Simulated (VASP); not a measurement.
# Hf2Sc (P6_422) in VASP: single point with r2SCAN

Aim: the single point of Hf2Sc with r2SCAN.

All numbers are computed with VASP 6.6.1; they aren't measurements. Logs are shortened: lines on timing, memory, paths and dates and some standing lists are left out, and cuts for length are marked.

## 1. The cell of the first run

It takes space group P6_422 (No. 181, hexagonal). The conventional cell has a = 5.255 Å, b = 5.255 Å, c = 7.222 Å, α = 90.00°, β = 90.00°, γ = 120.00°. Hf (site symmetry 2) has 5 Sc at 2.84 to 3.04 Å and 9 Hf at 2.85 to 3.57 Å within 3.7 Å. Within 3.7 Å of Sc (site symmetry 222) lie 10 Hf at 2.84 to 3.04 Å and 4 Sc at 3.56 Å.

## 2. Single point, r2SCAN

POSCAR

```
Hf2Sc
1.0
    5.2548670000      0.0000000000      0.0000000000
   -2.6274340000      4.5508530000      0.0000000000
    0.0000000000      0.0000000000      7.2224280000
Hf Sc
6 3
Direct
    0.1670000000      0.3340000000      0.0000000000
    0.8330000000      0.1670000000      0.6666700000
    0.6660000000      0.8330000000      0.3333300000
    0.8330000000      0.6660000000      0.0000000000
    0.1670000000      0.8330000000      0.6666700000
    0.3340000000      0.1670000000      0.3333300000
    0.5000000000      0.0000000000      0.0000000000
    0.5000000000      0.5000000000      0.6666700000
    0.0000000000      0.5000000000      0.3333300000
```

INCAR.step1

```
ALGO = Normal
EDIFF = 1E-5
ENCUT = 550
GGA = PE
GGA_COMPAT = F
ISMEAR = -1
LASPH = T
LCHARG = F
LREAL = F
LWAVE = T
NBANDS = 56
NELM = 120
PREC = Accurate
SIGMA = 0.1
```

INCAR.step2

```
ALGO = Normal
EDIFF = 1E-6
ENCUT = 550
GGA_COMPAT = F
ISIF = 2
ISMEAR = -1
ISTART = 1
LASPH = T
LCHARG = F
LMIXTAU = T
LREAL = F
LWAVE = F
METAGGA = R2SCAN
NBANDS = 56
NELM = 120
PREC = Accurate
SIGMA = 0.1
```

KPOINTS

```
k-points
0
Gamma
  8 8 5
```

Potentials or basis: VASP PAW PBE potentials, release 64 (Hf_pv, Sc_sv).

Run with:

```sh
$ cat potpaw_PBE.64/Hf_pv/POTCAR potpaw_PBE.64/Sc_sv/POTCAR > POTCAR
$ cp INCAR.step1 INCAR
$ mpirun -np 1 vasp_std > vasp.out
$ cp INCAR.step2 INCAR
$ mpirun -np 1 vasp_std > vasp.out
```

OUTCAR:

```text
EDIFF = 1E-6
   ENCUT = 550
   ISIF = 2
   ISMEAR = -1
   ISTART = 1
   LASPH = T
   LREAL = F
   METAGGA = R2SCAN
   NELM = 120
   PREC = Accurate

 ion  position               nearest neighbor table
   1  0.167  0.334  0.000-   8 2.84   9 2.84   2 2.85   6 2.85   7 3.03   4 3.03   4 3.03   7 3.04
                             7 3.04   4 3.04   3 3.56   5 3.56   3 3.57   5 3.57
   2  0.833  0.167  0.667-   7 2.84   9 2.84   1 2.85   3 2.85   8 3.03   5 3.03   5 3.03   8 3.04
                             8 3.04   5 3.04   4 3.56   6 3.56   4 3.57   6 3.57
   3  0.666  0.833  0.333-   7 2.84   8 2.84   4 2.85   2 2.85   9 3.03   6 3.03   6 3.03   9 3.04
                             9 3.04   6 3.04   1 3.56   5 3.56   1 3.57   5 3.57
   4  0.833  0.666  0.000-   8 2.84   9 2.84   5 2.85   3 2.85   7 3.03   1 3.03   1 3.03   7 3.04
                             7 3.04   1 3.04   6 3.56   2 3.56   6 3.57   2 3.57
   5  0.167  0.833  0.667-   7 2.84   9 2.84   4 2.85   6 2.85   8 3.03   2 3.03   2 3.03   8 3.04
                             8 3.04   2 3.04   1 3.56   3 3.56   1 3.57   3 3.57
   6  0.334  0.167  0.333-   7 2.84   8 2.84   1 2.85   5 2.85   9 3.03   3 3.03   3 3.03   9 3.04
                             9 3.04   3 3.04   4 3.56   2 3.56   4 3.57   2 3.57
   7  0.500  0.000  0.000-   2 2.84   5 2.84   3 2.84   6 2.84   4 3.03   1 3.03   1 3.04   4 3.04
                             1 3.04   4 3.04
   8  0.500  0.500  0.667-   1 2.84   4 2.84   3 2.84   6 2.84   5 3.03   2 3.03   5 3.04   2 3.04
                             5 3.04   2 3.04
   9  0.000  0.500  0.333-   1 2.84   4 2.84   2 2.84   5 2.84   3 3.03   6 3.03   6 3.04   3 3.04
                             3 3.04   6 3.04

  LATTYP: Found a hexagonal cell.
 ALAT       =     5.2548670000
 C/A-ratio  =     1.3744264127

  Lattice vectors:

 A1 = (   5.2548670000,   0.0000000000,   0.0000000000)
 A2 = (  -2.6274340000,   4.5508530000,   0.0000000000)
 A3 = (   0.0000000000,   0.0000000000,   7.2224280000)

Analysis of symmetry for initial positions (statically):
=====================================================================
 Subroutine PRICEL returns:
 Original cell was already a primitive cell.

 Routine SETGRP: Setting up the symmetry group for a
 hexagonal supercell.

 Subroutine GETGRP returns: Found  4 space group operations
 (whereof  4 operations were pure point group operations)
 out of a pool of 24 trial point group operations.

The static configuration has the point symmetry D_2 .

Analysis of symmetry for dynamics (positions and initial velocities):
=====================================================================
 Subroutine PRICEL returns:
 Original cell was already a primitive cell.

 Routine SETGRP: Setting up the symmetry group for a
 hexagonal supercell.

 Subroutine GETGRP returns: Found  4 space group operations
 (whereof  4 operations were pure point group operations)
 out of a pool of 24 trial point group operations.

The dynamic configuration has the point symmetry D_2 .

 Subroutine INISYM returns: Found  4 space group operations
 (whereof  4 operations are pure point group operations),
 and found     1 'primitive' translations

----------------------------------------------------------------------------------------

                                     Primitive cell

  volume of cell :     172.7181

  direct lattice vectors                    reciprocal lattice vectors
     5.254867000  0.000000000  0.000000000     0.190299774  0.109869533  0.000000000
    -2.627434000  4.550853000  0.000000000     0.000000000  0.219739025  0.000000000
     0.000000000  0.000000000  7.222428000     0.000000000  0.000000000  0.138457593

  length of vectors
     5.254867000  5.254871307  7.222428000     0.219739205  0.219739025  0.138457593

  position of ions in fractional coordinates (direct lattice)
     0.167000000  0.334000000  0.000000000
     0.833000000  0.167000000  0.666670000
     0.666000000  0.833000000  0.333330000
     0.833000000  0.666000000  0.000000000
     0.167000000  0.833000000  0.666670000
     0.334000000  0.167000000  0.333330000
     0.500000000  0.000000000  0.000000000
     0.500000000  0.500000000  0.666670000
     0.000000000  0.500000000  0.333330000

  ion indices of the primitive-cell ions
   primitive index   ion index
                 1           1
                 2           2
                 3           3
                 4           4
                 5           5
                 6           6
                 7           7
                 8           8
                 9           9

----------------------------------------------------------------------------------------

 KPOINTS: k-points

Automatic generation of k-mesh.
 Grid dimensions read from file:
 generate k-points for:    8    8    5

 Generating k-lattice:

  Cartesian coordinates                     Fractional coordinates (reciprocal lattice)
     0.023787472  0.013733692  0.000000000     0.125000000  0.000000000  0.000000000
     0.000000000  0.027467378  0.000000000     0.000000000  0.125000000  0.000000000
     0.000000000  0.000000000  0.027691519     0.000000000  0.000000000  0.200000000

  Length of vectors
     0.027467401  0.027467378  0.027691519

  Shift w.r.t. Gamma in fractional coordinates (k-lattice)
     0.000000000  0.000000000  0.000000000

 Subroutine IBZKPT returns following result:
 ===========================================

 Found     63 irreducible k-points:

 Following reciprocal coordinates:
            Coordinates               Weight
  0.000000  0.000000  0.000000      1.000000
  0.125000  0.000000  0.000000      4.000000
  0.000000  0.125000  0.000000      2.000000
  0.250000  0.000000  0.000000      4.000000
  0.000000  0.250000  0.000000      2.000000
  0.375000  0.000000  0.000000      4.000000
[... 16 lines left out ...]
  0.125000  0.000000  0.200000      8.000000
  0.000000  0.125000  0.200000      4.000000
 [... further k-points ...]
   k-points           NKPTS =     63   k-points in BZ     NKDIM =     63   number of bands    NBANDS=     56
   number of dos      NEDOS =    301   number of ions     NIONS =      9
   total plane-waves  NPLWV =  89600
   dimension x,y,z NGX =    40 NGY =   40 NGZ =   56
   dimension x,y,z NGXF=    80 NGYF=   80 NGZF=  112
   ions per type =               6   3
   NGX,Y,Z   is equivalent  to a cutoff of  12.65, 12.65, 12.89 a.u.
   NGXF,Y,Z  is equivalent  to a cutoff of  25.31, 25.31, 25.78 a.u.
 SYSTEM =  unknown system
   PREC   = accura    normal or accurate (medium, high low for compatibility)
   ISTART =      1    job   : 0-new  1-cont  2-samecut
   ICHARG =      0    charge: 1-file 2-atom 10-const
   ISPIN  =      1    spin polarized calculation?
   LNONCOLLINEAR =      F non collinear calculations
   LSORBIT =      F    spin-orbit coupling
   LASPH  =      T    aspherical Exc in radial PAW
   ENCUT  =  550.0 eV  40.42 Ry    6.36 a.u.  10.05 10.05 13.81*2*pi/ulx,y,z
   NELM   =    120;   NELMIN=  2; NELMDL=  0     # of ELM steps
   EDIFF  = 0.1E-05   stopping-criterion for ELM
   LREAL  =      F    real-space projection
   EDIFFG = 0.1E-04   stopping-criterion for IOM
   NSW    =      0    number of steps for IOM
   IBRION =     -1    ionic relax: 0-MD 1-quasi-New 2-CG
   NFREE  =      0    steps in history (QN), initial steepest desc. (CG)
   ISIF   =      2    stress and relaxation
   ISYM   =      2    0-nonsym 1-usesym 2-fastsym
   POTIM  = 0.5000    time-step for ionic-motion
   TEBEG  =    0.0;   TEEND  =   0.0 temperature during run
   PSTRESS=    0.0 pullay stress
   NELECT =      93.0000    total number of electrons
   NUPDOWN=      -1.0000    fix difference up-down
   EMIN   =  10.00;   EMAX   =-10.00  energy-range for DOS
   EFERMI =   0.00;   METHOD = LEGACY
   ISMEAR =    -1;   SIGMA  =   0.10  broadening in eV -4-tet -1-fermi 0-gaus
   EFERMI_NEDOS =   21; number of points for ismear=-14 and -15
   IALGO  =     38    algorithm
   IMIX   =      4    mixing-type and parameters
     AMIX     =   0.40;   BMIX     =  1.00
     AMIX_MAG =   1.60;   BMIX_MAG =  1.00
  volume/ion in A,a.u.               =      19.19       129.51
  Fermi-wavevector in a.u.,A,eV,Ry     =   1.331854  2.516839 24.134485  1.773835
  Thomas-Fermi vector in A             =   2.460833
   LORBIT       =      0    0 simple, 1 ext, 2 COOP (PROOUT), +10 PAW based schemes
   METAGGA = R2SCAN    functional components
   LHFCALC =     F    Hartree Fock is set to
   AEXX    =    0.0000 exact exchange contribution
   IVDW    =     0    specifies the selected vdW correction
   LEPSILON=     F    determine dielectric tensor
   LRPA    =     F    only Hartree local field effects (RPA)
 non-spin polarized calculation
  energy-cutoff  :      550.00
  volume of cell :      172.72
 maximum number of plane-waves:      5080
   NGX = 21   NGY = 21   NGZ = 27

 number of electron      93.0000008 magnetization

 Free energy of the ion-electron system (eV)
  ---------------------------------------------------
  ext. energy  EPLUGINS =         0.00000000
  ---------------------------------------------------
  free energy    TOTEN  =      -301.31025582 eV

  energy without entropy =     -300.88137860  energy(sigma->0) =     -301.09581721

 E-fermi :   5.5017     XC(G=0): -12.5668

 val. band max:        5.5007784398   @ k =   0.2500   0.0000   0.0000
 cond. band min:       5.5053971716   @ k =  -0.1250   0.5000   0.0000
 fundamental gap:      0.0046187318
 Fermi energy:         5.5017172851

 k-point     1 :       0.0000    0.0000    0.0000
  band No.  band energies     occupation
      1     -44.9722      2.00000
      2     -44.9610      2.00000
      3     -44.9610      2.00000
      4     -26.0414      2.00000
      5     -26.0413      2.00000
      6     -26.0234      2.00000
[... 1405 lines left out ...]
     55       7.4003      0.00000
     56       7.4305      0.00000

 [... further k-points ...]

------------------------ aborting loop because EDIFF is reached ----------------------------------------

  FORCE on cell =-STRESS in cart. coord.  units (eV):
  Direction    XX          YY          ZZ          XY          YZ          ZX
  --------------------------------------------------------------------------------------
  -------------------------------------------------------------------------------------
  Total       18.5599369     18.5593603     21.4610180     -0.0000020      0.0000000      0.0000000
  in kB      172.1667660    172.1614174    199.0779430     -0.0000189      0.0000000      0.0000000
  external PRESSURE =     181.1353755 kB  Pullay stress =       0.0000000 kB

 VOLUME and BASIS-vectors are now :
 -----------------------------------------------------------------------------
  energy-cutoff  :      550.00
  volume of cell :      172.72
      direct lattice vectors                 reciprocal lattice vectors
     5.254867000  0.000000000  0.000000000     0.190299774  0.109869533  0.000000000
    -2.627434000  4.550853000  0.000000000     0.000000000  0.219739025  0.000000000
     0.000000000  0.000000000  7.222428000     0.000000000  0.000000000  0.138457593

 POSITION                                       TOTAL-FORCE (eV/Angst)
 -----------------------------------------------------------------------------------
     -0.00000      1.51998      0.00000         0.000000     -0.204396      0.000000
      3.93852      0.75999      4.81498         0.176966     -0.102205     -0.000409
      1.31109      3.79086      2.40745         0.176966      0.102205      0.000409
      2.62743      3.03087      0.00000        -0.000000      0.204396      0.000000
     -1.31109      3.79086      4.81498        -0.176966      0.102205     -0.000409
      1.31634      0.75999      2.40745        -0.176966     -0.102205      0.000409
      2.62743      0.00000      0.00000        -0.000000     -0.000000      0.000000
      1.31372      2.27543      4.81498        -0.000000     -0.000000     -0.000338
     -1.31372      2.27543      2.40745        -0.000000     -0.000000      0.000338
 -----------------------------------------------------------------------------------
    total drift:                               -0.000000     -0.000000     -0.000000

  FREE ENERGIE OF THE ION-ELECTRON SYSTEM (eV)
  ---------------------------------------------------
  free  energy   TOTEN  =      -301.3102558219 eV

  energy  without entropy=     -300.8813786009  energy(sigma->0) =     -301.09581721
```

Wall time 56 min (1 thread of Oxide Virtual Turin-like, shared host); peak memory 0.63 GiB.

Results:

```
Free energy            : -301.3103 eV
Pressure               : 18.1 GPa
Largest force          : 0.204 eV/Å
Band gap on the k mesh : zero (an odd number of electrons rules out a gap without spin polarisation)
```

Forces in eV/Å, atoms in the order of the input:
```
Hf   0.000 -0.204  0.000
Hf   0.177 -0.102  0.000
Hf   0.177  0.102  0.000
Hf   0.000  0.204  0.000
Hf  -0.177  0.102  0.000
Hf  -0.177 -0.102  0.000
Sc   0.000  0.000  0.000
Sc   0.000  0.000  0.000
Sc   0.000  0.000  0.000
```

Caveat: the cell stands under pressure; the PAW data sets were made with another functional, which shifts forces and pressure a little; spin-orbit coupling is left out, which moves the levels of the heavy elements.
